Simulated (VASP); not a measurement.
A run of VASP 6.6.1 is set up as follows.

INCAR

```
ALGO     = Normal         # electronic algorithm
EDIFF    = 1E-6           # SCF threshold, eV
ENCUT    = 520            # plane-wave cutoff, eV
GGA      = PS             # functional
ISIF     = 2              # what is computed and relaxed
ISMEAR   = -1             # smearing method
ISYM     = 0            
LASPH    = True           # aspherical terms in the spheres
LCHARG   = False          # write CHGCAR
LREAL    = Auto         
LWAVE    = False          # write WAVECAR
NBANDS   = 246            # bands
NELM     = 60             # most SCF steps
PREC     = Accurate       # precision mode
SIGMA    = 0.05           # smearing width, eV
```

The input KPOINTS:

```
Automatic mesh
0
Gamma
  1 1 1
  0.25 0.25 0.25
```

File POSCAR:

```
Al9Si7C7N9
1.0
    9.3076441328      0.0000000000      0.0000000000
    0.0000000000     10.7775313382      0.0000000000
    0.0000000000      0.0000000000     10.0191970648
Si Al C N
21 27 21 27
Direct
    0.1622280000      0.0806370000      0.2501620000
    0.1637500000      0.0794480000      0.7523100000
    0.4993400000      0.0789020000      0.2486080000
    0.4992050000      0.0823960000      0.7527500000
    0.9907850000      0.8338890000      0.2527320000
    0.0007280000      0.8345230000      0.7458140000
    0.8362470000      0.0801920000      0.2515740000
    0.6634430000      0.3352340000      0.7520850000
    0.5023950000      0.5774360000      0.2507080000
    0.5030330000      0.5810340000      0.7469230000
    0.8318660000      0.5841490000      0.2508810000
    0.1687740000      0.4164940000      0.5025460000
    0.1687810000      0.4156500000      0.0016550000
    0.4960060000      0.4136200000      0.9991030000
    0.3388480000      0.6612420000      0.5002600000
    0.3348800000      0.6627740000      0.0007310000
    0.1655910000      0.9146090000      0.9960330000
    0.8326220000      0.4170080000      0.4988780000
    0.5007690000      0.9175050000      0.4981190000
    0.5013380000      0.9154740000      0.9971670000
    0.8349130000      0.9191260000      0.4976450000
    0.0021440000      0.3393450000      0.2481160000
    0.0020590000      0.3334530000      0.7455380000
    0.3304230000      0.3315000000      0.2514850000
    0.3306810000      0.3297030000      0.7442590000
    0.1701670000      0.5817060000      0.2509540000
    0.1685990000      0.5814720000      0.7527150000
    0.8338120000      0.0880900000      0.7499820000
    0.6693180000      0.3373620000      0.2464010000
    0.3353310000      0.8309470000      0.2474450000
    0.3372360000      0.8306660000      0.7454250000
    0.8307010000      0.5850600000      0.7523550000
    0.6675490000      0.8340460000      0.2472840000
    0.6659670000      0.8325730000      0.7499590000
    0.0048620000      0.1684790000      0.4941690000
    0.9978710000      0.1709360000      0.9956470000
    0.3300950000      0.1601290000      0.4972690000
    0.3311100000      0.1654060000      0.9971220000
    0.0007520000      0.6654460000      0.5007690000
    0.9990850000      0.6678400000      0.9961190000
    0.6648700000      0.1680210000      0.4968700000
    0.6666670000      0.1666460000      0.9922800000
    0.5009090000      0.4148930000      0.4966450000
    0.1649740000      0.9147540000      0.4992140000
    0.8355320000      0.4233770000      0.0013000000
    0.6637120000      0.6666890000      0.4973670000
    0.6681420000      0.6660620000      0.9989950000
    0.8291510000      0.9229620000      0.9993200000
    0.0008490000      0.1622190000      0.1961020000
    0.0131870000      0.1600890000      0.6886040000
    0.9969490000      0.6714480000      0.1949770000
    0.0042810000      0.6750000000      0.6966660000
    0.6531590000      0.1732820000      0.6911680000
    0.4972940000      0.4196180000      0.1825560000
    0.6643290000      0.6593310000      0.1979440000
    0.6562540000      0.6628860000      0.6909840000
    0.8386420000      0.9227850000      0.1935470000
    0.9995550000      0.3473400000      0.4457680000
    0.0089900000      0.3437570000      0.9402010000
    0.5000820000      0.0735750000      0.4289900000
    0.4949900000      0.0733990000      0.9352280000
    0.3244950000      0.3311140000      0.4476970000
    0.3301610000      0.3390330000      0.9405960000
    0.9907650000      0.8366750000      0.4361840000
    0.6608010000      0.3432690000      0.9349430000
    0.4922510000      0.5839840000      0.4328000000
    0.3406560000      0.8254440000      0.4469440000
    0.3296260000      0.8272610000      0.9474990000
    0.6592280000      0.8361160000      0.9419030000
    0.3300380000      0.1509710000      0.1920300000
    0.3293190000      0.1488970000      0.6953080000
    0.1690480000      0.4196280000      0.1812870000
    0.1696780000      0.4213350000      0.6808490000
    0.6663460000      0.1587660000      0.1955950000
    0.5049160000      0.4205380000      0.6935050000
    0.3429460000      0.6624550000      0.1797340000
    0.3421010000      0.6579010000      0.6859190000
    0.1606310000      0.9188440000      0.1814700000
    0.1623500000      0.9194250000      0.6960490000
    0.8354690000      0.4272090000      0.1940020000
    0.8210970000      0.4138120000      0.6799060000
    0.4968220000      0.9245920000      0.1828560000
    0.4993260000      0.9266900000      0.6796780000
    0.8414920000      0.9160170000      0.6811100000
    0.1667360000      0.0758220000      0.4256450000
    0.1659440000      0.0694160000      0.9345280000
    0.1769730000      0.5805820000      0.4467580000
    0.1787580000      0.5817150000      0.9478440000
    0.0076870000      0.8422200000      0.9295220000
    0.8322930000      0.0775370000      0.4357260000
    0.8352240000      0.0857410000      0.9372420000
    0.6787480000      0.3371610000      0.4386830000
    0.4862670000      0.5795380000      0.9321710000
    0.8325790000      0.5746990000      0.4361050000
    0.8350850000      0.5866960000      0.9394030000
    0.6687320000      0.8449000000      0.4495340000
```

Potentials or basis: VASP PAW PBE potentials, release 64 (Si, Al, C, N).

Run with:

```console
$ cat potpaw_PBE.64/Si/POTCAR potpaw_PBE.64/Al/POTCAR potpaw_PBE.64/C/POTCAR potpaw_PBE.64/N/POTCAR > POTCAR
$ mpirun -np 1 vasp_std > vasp.out
```

Question: What does it give for the band gap on the k mesh?

Answer: 3.11 eV.

Question: Estimate the largest force.

Answer: 0.034 eV/Å.

Question: Estimate the pressure.

Answer: 0.1 GPa.

Stress tensor (GPa, compression positive):
```
 0.14 -0.61  0.00
-0.61  0.17  0.29
 0.00  0.29  0.13
```

Caveat: the PAW data sets were made with another functional, which shifts forces and pressure a little; a shifted mesh leaves out Γ, where band edges can lie. A k mesh can miss the band edges.

Cost: the PBEsol single point behind this (96 atoms in its input) needed 31 min (wall time) on one MPI rank of Intel Xeon Platinum 8259CL (Skylake/Cascade Lake). The host was shared with other jobs, which can slow a run.
